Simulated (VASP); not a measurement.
A run of VASP 6.6.1 is set up as follows.

INCAR

```
PREC     = Accurate       # precision mode
ENCUT    = 840            # plane-wave cutoff, eV
EDIFF    = 1E-7           # SCF threshold, eV
ISMEAR   = 0              # smearing method
SIGMA    = 0.1            # smearing width, eV
LREAL    = False          # projectors in reciprocal space
LASPH    = True           # aspherical terms in the spheres
NELM     = 120            # most SCF steps
ALGO     = Normal         # electronic algorithm
ISIF     = 3              # what is computed and relaxed
LWAVE    = False          # write WAVECAR
LCHARG   = False          # write CHGCAR
GGA      = PE             # functional
IBRION   = 2              # ionic algorithm
NSW      = 90             # ionic steps
EDIFFG   = -0.04          # ionic threshold
GGA_COMPAT= False        
NELMIN   = 4
```

Contents of KPOINTS:

```
regular mesh
0
Gamma
  4 4 4
```

POSCAR

```
MgCd3O
1.0
    4.4877220700      0.0000000000      0.0000000000
    0.0000000000      4.4877220700      0.0000000000
    0.0000000000      0.0000000000      5.0619580200
Mg Cd O
1 3 1
Direct
    0.5000000000      0.5000000000      0.5804528200
    0.5000000000      0.0000000000      0.0426836700
    0.0000000000      0.5000000000      0.0426836700
    0.5000000000      0.5000000000      0.1263733200
    0.0000000000      0.0000000000      0.9745571500
```

Potentials or basis: VASP PAW PBE potentials, release 64 (Mg_sv, Cd_sv_GW, O).

Launch:

```bash
$ cat potpaw_PBE.64/Mg_sv/POTCAR potpaw_PBE.64/Cd_sv_GW/POTCAR potpaw_PBE.64/O/POTCAR > POTCAR
$ mpirun -np 1 vasp_std > vasp.out
```

Problem. Estimate the band gap on the k mesh.

Solution. Zero (bands 38 and 39 overlap by 1.16 eV).

Problem. Predict the space group after relaxing (to 0.1 Å).

Solution. P4mm (No. 99).

Problem. Predict the relaxed cell.

Solution. a = 4.155 Å, b = 4.155 Å, c = 7.310 Å, α = 90.00°, β = 90.00°, γ = 90.00°.

Forces on the atoms (eV/Å):
```
Mg   0.000  0.000 -0.008
Cd   0.000  0.000 -0.012
Cd   0.000  0.000 -0.012
Cd   0.000  0.000  0.031
O    0.000  0.000  0.001
```

The PBE cell relaxation behind this (5 atoms in its input) took 52 min (wall time) on one MPI rank of Intel Xeon 6975P-C (Granite Rapids). The host was shared with other jobs.
